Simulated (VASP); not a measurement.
# Y7Rh8 (a cell with a defect) in VASP: single point with PBE

Aim: the single point of Y7Rh8 (a cell with a defect) with PBE.

All numbers are computed with VASP 6.6.1; they aren't measurements. Logs are shortened: lines on timing, memory, paths and dates and some standing lists are left out, and cuts for length are marked.

### 1 The cell of the first run

The cell holds a defect, 15 atoms: a = 6.846 Å, b = 6.846 Å, c = 6.846 Å, α = 90.00°, β = 90.00°, γ = 90.00°.

### 2 Single point, PBE

The input, INCAR:

```
SYSTEM = Y7Rh8
PREC     = Accurate       ! precision mode
ENCUT    = 400            ! plane-wave cutoff, eV
EDIFF    = 1E-6           ! SCF threshold, eV
ISMEAR   = -1             ! smearing method
SIGMA    = 0.1            ! smearing width, eV
LREAL    = .False.        ! projectors in reciprocal space
LASPH    = .True.         ! aspherical terms in the spheres
NELM     = 120            ! most SCF steps
ALGO     = Normal         ! electronic algorithm
ISIF     = 2              ! what is computed and relaxed
LWAVE    = .False.        ! write WAVECAR
LCHARG   = .False.        ! write CHGCAR
GGA      = PE             ! functional
NBANDS   = 112            ! bands
GGA_COMPAT= .False.
```

The input, KPOINTS:

```
Automatic mesh
0
Gamma
  2 2 2
  0 0 0
```

The input, POSCAR:

```
Y7Rh8
1.0
    6.8464300000      0.0000000000      0.0000000000
    0.0000000000      6.8464300000      0.0000000000
    0.0000000000      0.0000000000      6.8464300000
Y Rh
7 8
Direct
    0.2513286487      0.2504090453      0.2485339075
    0.2516016376      0.2507741991      0.7486754411
    0.2521826704      0.7504419091      0.2498101930
    0.7504443922      0.7506883149      0.7490394264
    0.7516575792      0.2509066769      0.2497944184
    0.7515424827      0.2507286279      0.7499676474
    0.7523732807      0.7509502032      0.2491730727
   -0.0009568490      0.0028625137      0.0013326653
   -0.0008620551      0.0033284500      0.4970473663
   -0.0008012935      0.4983294943      0.0014769741
   -0.0011978506      0.4980738867      0.4970485348
    0.5045537601      0.0033708079      0.0024994048
    0.5044122265      0.0037143446      0.4965941374
    0.5041674274      0.4983300786      0.0021732494
    0.5041011155      0.4977807412      0.4960282950
```

Potentials or basis: VASP PAW PBE potentials, release 64 (Y_sv, Rh_pv).

Run with:

```bash
cat potpaw_PBE.64/Y_sv/POTCAR potpaw_PBE.64/Rh_pv/POTCAR > POTCAR
mpirun -np 1 vasp_std > vasp.out
```

OUTCAR:

```text
SYSTEM = Y7Rh8
   PREC = Accurate
   ENCUT = 400
   EDIFF = 1E-6
   ISMEAR = -1
   LREAL = .False.
   LASPH = .True.
   NELM = 120
   ISIF = 2
   GGA = PE

 ion  position               nearest neighbor table
   1  0.251  0.250  0.249-  12 2.95   8 2.95  10 2.95  14 2.95  15 2.96   9 2.96  13 2.96  11 2.96
                             5 3.42   2 3.42   3 3.42   3 3.42   2 3.42   5 3.43
   2  0.252  0.251  0.749-   9 2.97  11 2.97  13 2.97  15 2.97  10 2.98   8 2.98  14 2.98  12 2.98
                             1 3.42   6 3.42   6 3.42   1 3.42
   3  0.252  0.750  0.250-  15 2.97  14 2.97  13 2.97  12 2.98  11 2.98   9 2.98  10 2.98   8 2.98
                             7 3.42   1 3.42   1 3.42   7 3.42
   4  0.750  0.751  0.749-  13 2.97  14 2.97  12 2.97  15 2.97  11 2.98   8 2.98   9 2.98  10 2.98
                             7 3.42   6 3.42   6 3.42   7 3.42
   5  0.752  0.251  0.250-  15 2.93  13 2.93  11 2.93  12 2.93   9 2.93  14 2.94  10 2.94   8 2.94
                             1 3.42   6 3.42   7 3.42   7 3.42   6 3.42   1 3.43
   6  0.752  0.251  0.750-   8 2.95  10 2.95  12 2.95  14 2.95  11 2.95  13 2.95   9 2.96  15 2.96
                             5 3.42   2 3.42   4 3.42   4 3.42   2 3.42   5 3.42
   7  0.752  0.751  0.249-   8 2.95  12 2.95   9 2.95  10 2.95  11 2.95  14 2.96  13 2.96  15 2.96
                             3 3.42   4 3.42   5 3.42   5 3.42   4 3.42   3 3.42
   8  0.999  0.003  0.001-   5 2.94   7 2.95   6 2.95   1 2.95   4 2.98   2 2.98   3 2.98
   9  0.999  0.003  0.497-   5 2.93   7 2.95   1 2.96   6 2.96   2 2.97   3 2.98   4 2.98
  10  0.999  0.498  0.001-   5 2.94   6 2.95   1 2.95   7 2.95   2 2.98   3 2.98   4 2.98
  11  0.999  0.498  0.497-   5 2.93   7 2.95   6 2.95   1 2.96   2 2.97   4 2.98   3 2.98
  12  0.505  0.003  0.002-   5 2.93   1 2.95   6 2.95   7 2.95   4 2.97   3 2.98   2 2.98
  13  0.504  0.004  0.497-   5 2.93   6 2.95   1 2.96   7 2.96   4 2.97   2 2.97   3 2.97
  14  0.504  0.498  0.002-   5 2.94   1 2.95   6 2.95   7 2.96   3 2.97   4 2.97   2 2.98
  15  0.504  0.498  0.496-   5 2.93   1 2.96   7 2.96   6 2.96   3 2.97   2 2.97   4 2.97

  LATTYP: Found a simple cubic cell.
 ALAT       =     6.8464300000

  Lattice vectors:

 A1 = (   6.8464300000,   0.0000000000,   0.0000000000)
 A2 = (   0.0000000000,   6.8464300000,   0.0000000000)
 A3 = (   0.0000000000,   0.0000000000,   6.8464300000)

Analysis of symmetry for initial positions (statically):
=====================================================================
 Subroutine PRICEL returns:
 Original cell was already a primitive cell.

 Routine SETGRP: Setting up the symmetry group for a
 simple cubic supercell.

 Subroutine GETGRP returns: Found  1 space group operations
 (whereof  1 operations were pure point group operations)
 out of a pool of 48 trial point group operations.

The static configuration has the point symmetry C_1 .

Analysis of symmetry for dynamics (positions and initial velocities):
=====================================================================
 Subroutine PRICEL returns:
 Original cell was already a primitive cell.

 Routine SETGRP: Setting up the symmetry group for a
 simple cubic supercell.

 Subroutine GETGRP returns: Found  1 space group operations
 (whereof  1 operations were pure point group operations)
 out of a pool of 48 trial point group operations.

The dynamic configuration has the point symmetry C_1 .

 Subroutine INISYM returns: Found  1 space group operations
 (whereof  1 operations are pure point group operations),
 and found     1 'primitive' translations

----------------------------------------------------------------------------------------

                                     Primitive cell

  volume of cell :     320.9168

  direct lattice vectors                    reciprocal lattice vectors
     6.846430000  0.000000000  0.000000000     0.146061524  0.000000000  0.000000000
     0.000000000  6.846430000  0.000000000     0.000000000  0.146061524  0.000000000
     0.000000000  0.000000000  6.846430000     0.000000000  0.000000000  0.146061524

  length of vectors
     6.846430000  6.846430000  6.846430000     0.146061524  0.146061524  0.146061524

  position of ions in fractional coordinates (direct lattice)
     0.251328649  0.250409045  0.248533907
     0.251601638  0.250774199  0.748675441
     0.252182670  0.750441909  0.249810193
     0.750444392  0.750688315  0.749039426
     0.751657579  0.250906677  0.249794418
     0.751542483  0.250728628  0.749967647
[... 45 lines left out ...]

  Shift w.r.t. Gamma in fractional coordinates (k-lattice)
     0.000000000  0.000000000  0.000000000

 Subroutine IBZKPT returns following result:
 ===========================================

 Found      8 irreducible k-points:

 Following reciprocal coordinates:
            Coordinates               Weight
  0.000000  0.000000  0.000000      1.000000
  0.500000  0.000000  0.000000      1.000000
  0.000000  0.500000  0.000000      1.000000
  0.000000  0.000000  0.500000      1.000000
  0.500000  0.500000  0.000000      1.000000
  0.000000  0.500000  0.500000      1.000000
  0.500000  0.000000  0.500000      1.000000
  0.500000  0.500000  0.500000      1.000000
   k-points           NKPTS =      8   k-points in BZ     NKDIM =      8   number of bands    NBANDS=    112
   number of dos      NEDOS =    301   number of ions     NIONS =     15
   total plane-waves  NPLWV = 110592
   dimension x,y,z NGX =    48 NGY =   48 NGZ =   48
   dimension x,y,z NGXF=    96 NGYF=   96 NGZF=   96
   ions per type =               7   8
   NGX,Y,Z   is equivalent  to a cutoff of  11.66, 11.66, 11.66 a.u.
   NGXF,Y,Z  is equivalent  to a cutoff of  23.31, 23.31, 23.31 a.u.
 SYSTEM =  Y7Rh8
   PREC   = accura    normal or accurate (medium, high low for compatibility)
   ISTART =      0    job   : 0-new  1-cont  2-samecut
   ICHARG =      2    charge: 1-file 2-atom 10-const
   ISPIN  =      1    spin polarized calculation?
   LNONCOLLINEAR =      F non collinear calculations
   LSORBIT =      F    spin-orbit coupling
   LASPH  =      T    aspherical Exc in radial PAW
   ENCUT  =  400.0 eV  29.40 Ry    5.42 a.u.  11.16 11.16 11.16*2*pi/ulx,y,z
   NELM   =    120;   NELMIN=  2; NELMDL= -5     # of ELM steps
   EDIFF  = 0.1E-05   stopping-criterion for ELM
   LREAL  =      F    real-space projection
   EDIFFG = 0.1E-04   stopping-criterion for IOM
   NSW    =      0    number of steps for IOM
   IBRION =     -1    ionic relax: 0-MD 1-quasi-New 2-CG
   NFREE  =      0    steps in history (QN), initial steepest desc. (CG)
   ISIF   =      2    stress and relaxation
   ISYM   =      2    0-nonsym 1-usesym 2-fastsym
   POTIM  = 0.5000    time-step for ionic-motion
   TEBEG  =    0.0;   TEEND  =   0.0 temperature during run
   PSTRESS=    0.0 pullay stress
   NELECT =     197.0000    total number of electrons
   NUPDOWN=      -1.0000    fix difference up-down
   EMIN   =  10.00;   EMAX   =-10.00  energy-range for DOS
   EFERMI =   0.00;   METHOD = LEGACY
   ISMEAR =    -1;   SIGMA  =   0.10  broadening in eV -4-tet -1-fermi 0-gaus
   EFERMI_NEDOS =   21; number of points for ismear=-14 and -15
   IALGO  =     38    algorithm
   IMIX   =      4    mixing-type and parameters
     AMIX     =   0.40;   BMIX     =  1.00
     AMIX_MAG =   1.60;   BMIX_MAG =  1.00
  volume/ion in A,a.u.               =      21.39       144.38
  Fermi-wavevector in a.u.,A,eV,Ry     =   1.391338  2.629248 26.338460  1.935822
  Thomas-Fermi vector in A             =   2.515187
   LORBIT       =      0    0 simple, 1 ext, 2 COOP (PROOUT), +10 PAW based schemes
   GGA     = PE    functional components
   LHFCALC =     F    Hartree Fock is set to
   AEXX    =    0.0000 exact exchange contribution
   IVDW    =     0    specifies the selected vdW correction
   LEPSILON=     F    determine dielectric tensor
   LRPA    =     F    only Hartree local field effects (RPA)
 non-spin polarized calculation
  energy-cutoff  :      400.00
  volume of cell :      320.92
 maximum number of plane-waves:      5856
 NGX is ok and might be reduce to    48
   NGX = 23   NGY = 23   NGZ = 23

 number of electron     196.9999998 magnetization

 Free energy of the ion-electron system (eV)
  ---------------------------------------------------
  ext. energy  EPLUGINS =         0.00000000
  ---------------------------------------------------
  free energy    TOTEN  =      -110.94145882 eV

  energy without entropy =     -110.32263921  energy(sigma->0) =     -110.63204901

 E-fermi :   5.9262     XC(G=0): -11.1935

 val. band max:        5.8616044932   @ k =   0.0000   0.0000   0.5000
 cond. band min:       5.9878556640   @ k =   0.5000   0.5000   0.0000
 fundamental gap:      0.1262511708
 Fermi energy:         5.9262229628

 k-point     1 :       0.0000    0.0000    0.0000
  band No.  band energies     occupation
      1     -39.9762      2.00000
      2     -39.9761      2.00000
      3     -39.9669      2.00000
      4     -39.9667      2.00000
      5     -39.9667      2.00000
      6     -39.9566      2.00000
[... 893 lines left out ...]
    109       8.1343      0.00000
    110       8.1347      0.00000
 [bands above 110 left out]

------------------------ aborting loop because EDIFF is reached ----------------------------------------

  FORCE on cell =-STRESS in cart. coord.  units (eV):
  Direction    XX          YY          ZZ          XY          YZ          ZX
  --------------------------------------------------------------------------------------
  -------------------------------------------------------------------------------------
  Total       -4.7584694     -4.7524013     -4.7530808      0.0066589      0.0022320      0.0036585
  in kB      -23.7566580    -23.7263630    -23.7297554      0.0332443      0.0111433      0.0182650
  external PRESSURE =     -23.7375922 kB  Pullay stress =       0.0000000 kB

 VOLUME and BASIS-vectors are now :
 -----------------------------------------------------------------------------
  energy-cutoff  :      400.00
  volume of cell :      320.92
      direct lattice vectors                 reciprocal lattice vectors
     6.846430000  0.000000000  0.000000000     0.146061524  0.000000000  0.000000000
     0.000000000  6.846430000  0.000000000     0.000000000  0.146061524  0.000000000
     0.000000000  0.000000000  6.846430000     0.000000000  0.000000000  0.146061524

 POSITION                                       TOTAL-FORCE (eV/Angst)
 -----------------------------------------------------------------------------------
      1.72070      1.71441      1.70157         0.001370      0.003856      0.008486
      1.72257      1.71691      5.12575         0.005288      0.000638      0.004423
      1.72655      5.13785      1.71031        -0.003270      0.003598      0.000532
      5.13787      5.13953      5.12825         0.002313     -0.001008      0.001990
      5.14617      1.71781      1.71020         0.001688      0.000433     -0.004694
      5.14538      1.71660      5.13460         0.005526      0.000613     -0.007067
      5.15107      5.14133      1.70595        -0.005390     -0.003875     -0.002935
      6.83988      0.01960      0.00912        -0.002392      0.005845      0.009156
      6.84053      0.02279      3.40300        -0.007672      0.002019     -0.004769
      6.84094      3.41178      0.01011        -0.005257     -0.000803      0.006562
      6.83823      3.41003      3.40301        -0.000943     -0.002414     -0.006911
      3.45439      0.02308      0.01711        -0.004926      0.003372     -0.004097
      3.45342      0.02543      3.39990         0.001585      0.003785     -0.008854
      3.45175      3.41178      0.01488         0.003243     -0.010722      0.005081
      3.45129      3.40802      3.39602         0.008834     -0.005337      0.003098
 -----------------------------------------------------------------------------------
    total drift:                                0.000077      0.000501     -0.000015

  FREE ENERGIE OF THE ION-ELECTRON SYSTEM (eV)
  ---------------------------------------------------
  free  energy   TOTEN  =      -110.9414588213 eV

  energy  without entropy=     -110.3226392074  energy(sigma->0) =     -110.63204901
```

It took 5.5 min on 1 thread of Intel Xeon Platinum 8375C at 2.90GHz (Ice Lake), shared host; peak memory 0.38 GiB.

Results:

```
Free energy            : -110.9415 eV
Pressure               : -2.4 GPa
Largest force          : 0.012 eV/Å
Band gap on the k mesh : zero (an odd number of electrons rules out a gap without spin polarisation)
```

Forces on the atoms (eV/Å):
```
Y    0.001  0.004  0.008
Y    0.005  0.001  0.004
Y   -0.003  0.004  0.001
Y    0.002 -0.001  0.002
Y    0.002  0.000 -0.005
Y    0.006  0.001 -0.007
Y   -0.005 -0.004 -0.003
Rh  -0.002  0.006  0.009
Rh  -0.008  0.002 -0.005
Rh  -0.005 -0.001  0.007
Rh  -0.001 -0.002 -0.007
Rh  -0.005  0.003 -0.004
Rh   0.002  0.004 -0.009
Rh   0.003 -0.011  0.005
Rh   0.009 -0.005  0.003
```

Levels at points of the mesh, in eV from the Fermi level:
```csv
k point,band 96,band 97,band 98,band 99,band 100,band 101
"(0.00, 0.00, 0.00)",-0.55,-0.55,-0.55,-0.55,0.39,0.50
"(0.50, 0.00, 0.00)",-0.16,-0.07,0.16,0.16,0.16,0.16
"(0.00, 0.50, 0.00)",-0.16,-0.06,0.16,0.16,0.16,0.16
"(0.00, 0.00, 0.50)",-0.16,-0.06,0.16,0.16,0.16,0.16
"(0.50, 0.50, 0.00)",-1.42,-0.16,-0.16,0.06,0.08,0.11
"(0.00, 0.50, 0.50)",-1.42,-0.16,-0.16,0.06,0.08,0.11
"(0.50, 0.00, 0.50)",-1.42,-0.16,-0.16,0.06,0.08,0.11
"(0.50, 0.50, 0.50)",-1.78,-1.78,-1.37,-1.37,-1.37,2.04
```

Caveat: the k points lie up to 0.46 Å⁻¹ apart, too coarse for converged energies and pressures of a metal.

The gap in the log of VASP goes by the Fermi energy; the results here count the filled bands.